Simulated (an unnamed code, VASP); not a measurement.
# ReBr2 in VASP and in the unnamed code

```xyz
6
Lattice="5.2699 0.0000 0.0000 0.0000 5.2699 0.0000 0.0000 0.0000 6.6398" Properties=species:S:1:pos:R:3 pbc="T T T"
Re    0.0000    2.6350    5.3374
Re    2.6350    0.0000    1.3023
Br    0.0000    0.0000    0.0000
Br    2.6350    2.6350    0.0000
Br    0.0000    2.6350    2.9064
Br    2.6350    0.0000    3.7334
```

Alike in both runs: functional PBE; k mesh 4 × 4 × 4; occupations gaussian, width 0.1 eV; collinear spin.

The unnamed code relaxed the structure, and its values are those at the end. VASP's run is a single point on that final structure, the one shown.

```csv
,VASP,unnamed code
version,VASP 6.6.1,unnamed code
potentials or method,"VASP PAW PBE potentials, release 64 (Re, Br)","scalar-relativistic, plane waves, PAW"
plane-wave cutoff (eV),520,420
valence electrons in the cell,42,58
```

|  | VASP | unnamed code | unnamed code less VASP |
| --- | --- | --- | --- |
| gap on the k mesh at the Fermi level (eV) | none | none | - |
| pressure (GPa) | 0.0 | 0.0 | +0.03 |
| rms of the force components (eV/Å) | 0.004 | 0.004 | -0.0003 |
| net moment per atom (μB) | 1.67 | 1.67 | 0.000 |
| size of the moment on the site where the two differ most (μB) | 3.98 | 3.01 | -0.965 |

Site moments also hang on the region over which each program counts them. A gap of «none» marks a metal or a gap that the smearing closes. VASP's potentials hold 42 valence electrons a cell and the unnamed code's 58, so a difference there can come from the potentials and not from the codes.

Spin-orbit coupling is off throughout.

Time and hardware:

|  | VASP | unnamed code |
| --- | --- | --- |
| wall time | not given | 214 s |
| run on | 1 core | 1 thread |
| processor | Intel Xeon 8259CL | Arm Neoverse V1 |
| launch command | `mpirun -np 1 vasp_std > vasp.out` | `dft run input.yaml --threads 1 --pin off --max-ram 2560MiB --backend cpu --events-out ev --progress --plain --runs-dir out` |

Each time is that of a single run on a shared host, so it is rough. The unnamed code's time covers its whole relaxation, of 13 steps. The unnamed code was a development build. These times show the scale of the cost.
